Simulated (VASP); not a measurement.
LaHg2, 3 atoms in the cell. The typed cell holds 3 atoms: a = 4.998 Å, b = 4.998 Å, c = 3.490 Å, α = 90.00°, β = 90.00°, γ = 120.00°. 

- Program: VASP 6.6.1
- Task: single point
- Functional: PBEsol
- Potentials or basis: VASP PAW PBE potentials, release 64 (La, Hg)
- Cutoff: 500 eV
- k mesh: 9 × 9 × 8
- Occupations: gaussian, width 0.05 eV
- Spin: no spin polarisation
- Dipole correction: no
- Further INCAR settings: ALGO = Normal; EDIFF = 1e-06; NBANDS = 24

Potentials or basis: VASP PAW PBE potentials, release 64 (La, Hg).

The run is started by

```sh
$ cat potpaw_PBE.64/La/POTCAR potpaw_PBE.64/Hg/POTCAR > POTCAR
$ mpirun -np 1 vasp_std > vasp.out
```

Hardware: 1 thread of Intel(R) Xeon(R) Processor (Emerald Rapids), on a shared host.

Question: Estimate the wall time of this run.

Answer: Run time: 2.3 min on 1 thread of Intel(R) Xeon(R) Processor (Emerald Rapids), on a shared host, peak memory 0.3 GiB. Counts: scf iterations 16, k points 81.
